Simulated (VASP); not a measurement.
# Ir (Fm-3m) in VASP: further runs

The runs below take Ir through single point, relaxation of cell and atoms, with PBEsol.

Everything below comes from runs of VASP 6.6.1. Logs are shortened: lines on timing, memory, paths and dates and some standing lists are left out, and cuts for length are marked.

## Step 1: The cell of the first run

It takes space group Fm-3m (No. 225, cubic). Conventional cell: a = 3.832 Å, b = 3.832 Å, c = 3.832 Å, α = 90.00°, β = 90.00°, γ = 90.00°. Within 3.6 Å of Ir (site symmetry m-3m) lie 12 Ir at 2.71 Å.

## Step 2: Single point, PBEsol

Input file INCAR:

```
SYSTEM = Ir
ALGO = Normal
EDIFF = 1E-6
ENCUT = 520
GGA = PS
ISIF = 2
ISMEAR = -1
LASPH = .TRUE.
LCHARG = .TRUE.
LELF = .TRUE.
LREAL = .FALSE.
LVHAR = .TRUE.
LWAVE = .FALSE.
NBANDS = 10
NELM = 80
PREC = Accurate
SIGMA = 0.05
```

Input file KPOINTS:

```
k-points
0
G
  11 11 11
  0 0 0
```

Input file POSCAR:

```
Ir
1.0
    0.0000000000      1.9160927718      1.9160927718
    1.9160927718      0.0000000000      1.9160927718
    1.9160927718      1.9160927718      0.0000000000
Ir
1
Direct
    0.0000000000      0.0000000000      0.0000000000
```

Potentials or basis: VASP PAW PBE potentials, release 64 (Ir).

Started as:

```console
cat potpaw_PBE.64/Ir/POTCAR > POTCAR
mpirun -np 1 vasp_std > vasp.out
```

OUTCAR:

```text
SYSTEM = Ir
   EDIFF = 1E-6
   ENCUT = 520
   GGA = PS
   ISIF = 2
   ISMEAR = -1
   LASPH = .TRUE.
   LREAL = .FALSE.
   NELM = 80
   PREC = Accurate

 ion  position               nearest neighbor table
   1  0.000  0.000  0.000-

  LATTYP: Found a face centered cubic cell.
 ALAT       =     3.8321855436

  Lattice vectors:

 A1 = (   0.0000000000,   1.9160927718,   1.9160927718)
 A2 = (   1.9160927718,   0.0000000000,   1.9160927718)
 A3 = (   1.9160927718,   1.9160927718,   0.0000000000)

Analysis of symmetry for initial positions (statically):
=====================================================================
 Subroutine PRICEL returns:
 Original cell was already a primitive cell.

 Routine SETGRP: Setting up the symmetry group for a
 face centered cubic supercell.

 Subroutine GETGRP returns: Found 48 space group operations
 (whereof 48 operations were pure point group operations)
 out of a pool of 48 trial point group operations.

The static configuration has the point symmetry O_h .

Analysis of symmetry for dynamics (positions and initial velocities):
=====================================================================
 Subroutine PRICEL returns:
 Original cell was already a primitive cell.

 Routine SETGRP: Setting up the symmetry group for a
 face centered cubic supercell.

 Subroutine GETGRP returns: Found 48 space group operations
 (whereof 48 operations were pure point group operations)
 out of a pool of 48 trial point group operations.

The dynamic configuration has the point symmetry O_h .

 Subroutine INISYM returns: Found 48 space group operations
 (whereof 48 operations are pure point group operations),
 and found     1 'primitive' translations

----------------------------------------------------------------------------------------

                                     Primitive cell

  volume of cell :      14.0695

  direct lattice vectors                    reciprocal lattice vectors
     0.000000000  1.916092772  1.916092772    -0.260947699  0.260947699  0.260947699
     1.916092772  0.000000000  1.916092772     0.260947699 -0.260947699  0.260947699
     1.916092772  1.916092772  0.000000000     0.260947699  0.260947699 -0.260947699

  length of vectors
     2.709764385  2.709764385  2.709764385     0.451974673  0.451974673  0.451974673

  position of ions in fractional coordinates (direct lattice)
     0.000000000  0.000000000  0.000000000

  ion indices of the primitive-cell ions
   primitive index   ion index
                 1           1

----------------------------------------------------------------------------------------

 KPOINTS: k-points

Automatic generation of k-mesh.
 Grid dimensions read from file:
 generate k-points for:   11   11   11

 Generating k-lattice:

  Cartesian coordinates                     Fractional coordinates (reciprocal lattice)
    -0.023722518  0.023722518  0.023722518     0.090909091  0.000000000  0.000000000
     0.023722518 -0.023722518  0.023722518     0.000000000  0.090909091  0.000000000
     0.023722518  0.023722518 -0.023722518     0.000000000  0.000000000  0.090909091

  Length of vectors
     0.041088607  0.041088607  0.041088607

  Shift w.r.t. Gamma in fractional coordinates (k-lattice)
     0.000000000  0.000000000  0.000000000

 Subroutine IBZKPT returns following result:
 ===========================================

 Found     56 irreducible k-points:

 Following reciprocal coordinates:
            Coordinates               Weight
  0.000000  0.000000  0.000000      1.000000
  0.090909  0.000000  0.000000      8.000000
  0.181818  0.000000  0.000000      8.000000
  0.272727  0.000000  0.000000      8.000000
  0.363636  0.000000  0.000000      8.000000
  0.454545  0.000000  0.000000      8.000000
[... 16 lines left out ...]
 -0.272727  0.181818  0.000000     24.000000
 -0.181818  0.181818  0.000000     12.000000
 [... further k-points ...]
   k-points           NKPTS =     56   k-points in BZ     NKDIM =     56   number of bands    NBANDS=     10
   number of dos      NEDOS =    301   number of ions     NIONS =      1
   total plane-waves  NPLWV =   8000
   dimension x,y,z NGX =    20 NGY =   20 NGZ =   20
   dimension x,y,z NGXF=    40 NGYF=   40 NGZF=   40
   ions per type =               1
   NGX,Y,Z   is equivalent  to a cutoff of  12.27, 12.27, 12.27 a.u.
   NGXF,Y,Z  is equivalent  to a cutoff of  24.54, 24.54, 24.54 a.u.
 SYSTEM =  Ir
   PREC   = accura    normal or accurate (medium, high low for compatibility)
   ISTART =      0    job   : 0-new  1-cont  2-samecut
   ICHARG =      2    charge: 1-file 2-atom 10-const
   ISPIN  =      1    spin polarized calculation?
   LNONCOLLINEAR =      F non collinear calculations
   LSORBIT =      F    spin-orbit coupling
   LASPH  =      T    aspherical Exc in radial PAW
   ENCUT  =  520.0 eV  38.22 Ry    6.18 a.u.   5.04  5.04  5.04*2*pi/ulx,y,z
   NELM   =     80;   NELMIN=  2; NELMDL= -5     # of ELM steps
   EDIFF  = 0.1E-05   stopping-criterion for ELM
   LREAL  =      F    real-space projection
   EDIFFG = 0.1E-04   stopping-criterion for IOM
   NSW    =      0    number of steps for IOM
   IBRION =     -1    ionic relax: 0-MD 1-quasi-New 2-CG
   NFREE  =      0    steps in history (QN), initial steepest desc. (CG)
   ISIF   =      2    stress and relaxation
   ISYM   =      2    0-nonsym 1-usesym 2-fastsym
   POTIM  = 0.5000    time-step for ionic-motion
   TEBEG  =    0.0;   TEEND  =   0.0 temperature during run
   PSTRESS=    0.0 pullay stress
   NELECT =       9.0000    total number of electrons
   NUPDOWN=      -1.0000    fix difference up-down
   EMIN   =  10.00;   EMAX   =-10.00  energy-range for DOS
   EFERMI =   0.00;   METHOD = LEGACY
   ISMEAR =    -1;   SIGMA  =   0.05  broadening in eV -4-tet -1-fermi 0-gaus
   EFERMI_NEDOS =   21; number of points for ismear=-14 and -15
   IALGO  =     38    algorithm
   IMIX   =      4    mixing-type and parameters
     AMIX     =   0.40;   BMIX     =  1.00
     AMIX_MAG =   1.60;   BMIX_MAG =  1.00
  volume/ion in A,a.u.               =      14.07        94.95
  Fermi-wavevector in a.u.,A,eV,Ry     =   1.410574  2.665598 27.071762  1.989718
  Thomas-Fermi vector in A             =   2.532514
   LORBIT       =      0    0 simple, 1 ext, 2 COOP (PROOUT), +10 PAW based schemes
   GGA     = PS    functional components
   LHFCALC =     F    Hartree Fock is set to
   AEXX    =    0.0000 exact exchange contribution
   IVDW    =     0    specifies the selected vdW correction
   LEPSILON=     F    determine dielectric tensor
   LRPA    =     F    only Hartree local field effects (RPA)
 non-spin polarized calculation
  energy-cutoff  :      520.00
  volume of cell :       14.07
 maximum number of plane-waves:       388
   NGX =  9   NGY =  9   NGZ =  9

 number of electron       9.0000000 magnetization

 Free energy of the ion-electron system (eV)
  ---------------------------------------------------
  ext. energy  EPLUGINS =         0.00000000
  ---------------------------------------------------
  free energy    TOTEN  =        -9.79744996 eV

  energy without entropy =       -9.78409335  energy(sigma->0) =       -9.79077166

 E-fermi :  10.2723     XC(G=0): -14.1346

 val. band max:       10.2623936528   @ k =   0.2727   0.2727   0.0000
 cond. band min:      10.2811020222   @ k =   0.3636   0.2727   0.0000
 fundamental gap:      0.0187083694
 Fermi energy:        10.2723399224

 k-point     1 :       0.0000    0.0000    0.0000
  band No.  band energies     occupation
      1      -0.9080      2.00000
      2       6.4026      2.00000
      3       6.4026      2.00000
      4       6.4026      2.00000
      5       9.1444      2.00000
      6       9.1444      2.00000
      7      24.6477      0.00000
      8      30.2587      0.00000
      9      30.2587      0.00000
     10      30.2587      0.00000

 k-point     2 :       0.0909    0.0000    0.0000
  band No.  band energies     occupation
      1      -0.5424      2.00000
      2       6.2139      2.00000
      3       6.5568      2.00000
      4       6.5568      2.00000
      5       9.0496      2.00000
      6       9.0496      2.00000
      7      25.2715      0.00000
      8      28.5991      0.00000
      9      30.8631      0.00000
     10      30.8631      0.00000

 k-point     3 :       0.1818    0.0000    0.0000
  band No.  band energies     occupation
      1       0.4394      2.00000
      2       5.8702      2.00000
      3       6.8377      2.00000
      4       6.8377      2.00000
      5       9.0016      2.00000
      6       9.0016      2.00000
      7      25.9612      0.00000
      8      26.7723      0.00000
      9      32.5241      0.00000
     10      32.5241      0.00000

 k-point     4 :       0.2727    0.0000    0.0000
  band No.  band energies     occupation
      1       1.5646      2.00000
      2       6.0104      2.00000
      3       6.8100      2.00000
      4       6.8100      2.00000
      5       9.5080      2.00000
      6       9.5080      2.00000
      7      23.4716      0.00000
      8      26.9220      0.00000
      9      34.3391      0.00000
     10      34.3404      0.00000

 k-point     5 :       0.3636    0.0000    0.0000
  band No.  band energies     occupation
      1       2.0924      2.00000
      2       6.5357      2.00000
      3       6.5357      2.00000
      4       7.3469      2.00000
      5      10.4324      0.07830
      6      10.4324      0.07830
      7      20.6415      0.00000
      8      25.3059      0.00000
      9      32.1254      0.00000
     10      32.1254      0.00000

 k-point     6 :       0.4545    0.0000    0.0000
  band No.  band energies     occupation
      1       2.1427      2.00000
      2       6.3328      2.00000
      3       6.3328      2.00000
      4       9.1559      2.00000
      5      11.1480      0.00000
      6      11.1480      0.00000
      7      18.0752      0.00000
      8      24.3022      0.00000
      9      30.3854      0.00000
     10      30.3854      0.00000
[... 183 lines left out ...]
 k-point    21 :      -0.4545    0.1818    0.0000
  band No.  band energies     occupation
      1       3.1793      2.00000
      2       5.3822      2.00000
      3       7.0840      2.00000
      4       7.3338      2.00000
      5      11.1329      0.00000
      6      14.5471      0.00000
      7      17.1358      0.00000
      8      25.7112      0.00000
      9      28.4192      0.00000
     10      28.9541      0.00000

 k-point    22 :      -0.3636    0.1818    0.0000
  band No.  band energies     occupation
      1       3.3056      2.00000
      2       5.5560      2.00000
      3       6.7651      2.00000
      4       7.2989      2.00000
      5      10.1897      1.67858
      6      13.7366      0.00000
      7      19.0317      0.00000
      8      25.6730      0.00000
      9      27.5948      0.00000
     10      31.1056      0.00000

 k-point    23 :      -0.2727    0.1818    0.0000
  band No.  band energies     occupation
      1       3.2306      2.00000
      2       5.5503      2.00000
      3       6.0639      2.00000
      4       7.4950      2.00000
      5       8.9646      2.00000
      6      12.4337      0.00000
      7      22.1191      0.00000
      8      26.3730      0.00000
      9      28.1066      0.00000
     10      33.1451      0.00000

 k-point    24 :      -0.1818    0.1818    0.0000
  band No.  band energies     occupation
      1       2.3084      2.00000
      2       5.2282      2.00000
      3       6.5809      2.00000
      4       7.8504      2.00000
      5       7.9166      2.00000
      6      11.0162      0.00000
      7      24.5063      0.00000
      8      27.6847      0.00000
      9      29.9081      0.00000
     10      30.7740      0.00000

 [... further k-points ...]

------------------------ aborting loop because EDIFF is reached ----------------------------------------

  FORCE on cell =-STRESS in cart. coord.  units (eV):
  Direction    XX          YY          ZZ          XY          YZ          ZX
  --------------------------------------------------------------------------------------
  -------------------------------------------------------------------------------------
  Total        0.0858026      0.0858026      0.0858026      0.0000000      0.0000000     -0.0000000
  in kB        9.7708352      9.7708352      9.7708352      0.0000000      0.0000000     -0.0000000
  external PRESSURE =       9.7708352 kB  Pullay stress =       0.0000000 kB

 VOLUME and BASIS-vectors are now :
 -----------------------------------------------------------------------------
  energy-cutoff  :      520.00
  volume of cell :       14.07
      direct lattice vectors                 reciprocal lattice vectors
     0.000000000  1.916092772  1.916092772    -0.260947699  0.260947699  0.260947699
     1.916092772  0.000000000  1.916092772     0.260947699 -0.260947699  0.260947699
     1.916092772  1.916092772  0.000000000     0.260947699  0.260947699 -0.260947699

 POSITION                                       TOTAL-FORCE (eV/Angst)
 -----------------------------------------------------------------------------------
      0.00000      0.00000      0.00000         0.000000      0.000000      0.000000
 -----------------------------------------------------------------------------------
    total drift:                                0.000000      0.000000      0.000000

  FREE ENERGIE OF THE ION-ELECTRON SYSTEM (eV)
  ---------------------------------------------------
  free  energy   TOTEN  =        -9.7974499622 eV

  energy  without entropy=       -9.7840933515  energy(sigma->0) =       -9.79077166
```

It took 9.6 s on 1 thread of Intel Xeon Platinum 8375C at 2.90GHz (Ice Lake), shared host; peak memory 0.13 GiB.

What came out:

| Item | Value |
| --- | --- |
| Free energy | -9.7974 eV |
| Pressure | 1.0 GPa |
| Band gap on the k mesh | zero (an odd number of electrons rules out a gap without spin polarisation) |

Caveat: the PAW data sets were made with another functional, which shifts forces and pressure a little; spin-orbit coupling is left out, which moves the levels of the heavy elements.

## Step 3: Relaxation of cell and atoms, PBEsol

Input file INCAR:

```
PREC = Accurate
ENCUT = 600
EDIFF = 1E-7
ISMEAR = -1
SIGMA = 0.05
LREAL = F
LASPH = T
NELM = 100
ALGO = Normal
ISIF = 3
LWAVE = F
LCHARG = F
GGA = PS
IBRION = 2
NSW = 80
EDIFFG = -0.01
```

Input file KPOINTS:

```
regular mesh
0
Gamma
  11 11 11
```

Input file POSCAR:

```
Ir
1.0
    0.0000000000      1.9156000000      1.9156000000
    1.9156000000      0.0000000000      1.9156000000
    1.9156000000      1.9156000000      0.0000000000
Ir
1
Direct
    0.0000000000      0.0000000000      0.0000000000
```

Potentials or basis: VASP PAW PBE potentials, release 64 (Ir).

Started as:

```console
cat potpaw_PBE.64/Ir/POTCAR > POTCAR
mpirun -np 1 vasp_std > vasp.out
```

Run time: 21 s. Hardware: 1 thread of Intel Xeon Platinum 8375C at 2.90GHz (Ice Lake), shared host; peak memory 0.15 GiB.

The run converged. Its results:

| Property | Result |
| --- | --- |
| Free energy | -9.7976 eV |
| Relaxed volume | 14.11 Å³/atom |
| Relaxed cell | a = 2.712 Å, b = 2.712 Å, c = 2.712 Å, α = 60.00°, β = 60.00°, γ = 60.00° |
| Space group after relaxing (to 0.1 Å) | Fm-3m (No. 225) |
| Energy gained by relaxing | 0.2 meV/atom |
| Ionic steps | 3 |
| Pressure after relaxing | 0.0 GPa |
| Band gap on the k mesh | zero (an odd number of electrons rules out a gap without spin polarisation) |

Step by step:
```tsv
step	energy change (eV)	largest force (eV/Å)	pressure (GPa)	volume (Å³)
1	0.0000	0.0000	1.36	14.06
2	0.0030	0.0000	-5.16	14.30
3	-0.0002	0.0000	0.00	14.11
```

Final structure:
```
CELL_PARAMETERS angstrom
0.00000 1.91782 1.91782
1.91782 0.00000 1.91782
1.91782 1.91782 0.00000
ATOMIC_POSITIONS crystal
Ir 0.00000 0.00000 0.00000
```

Levels at points of the mesh, in eV from the Fermi level:
| k point | band 1 | band 2 | band 3 | band 4 | band 5 | band 6 | band 7 | band 8 |
| --- | --- | --- | --- | --- | --- | --- | --- | --- |
| (0.00, 0.00, 0.00) | -11.15 | -3.85 | -3.85 | -3.85 | -1.12 | -1.12 | 14.38 | 19.98 |

Caveat: the PAW data sets were made with another functional, which shifts forces and pressure a little; spin-orbit coupling is left out, which moves the levels of the heavy elements. Zero-point motion and thermal expansion aren't in these numbers.
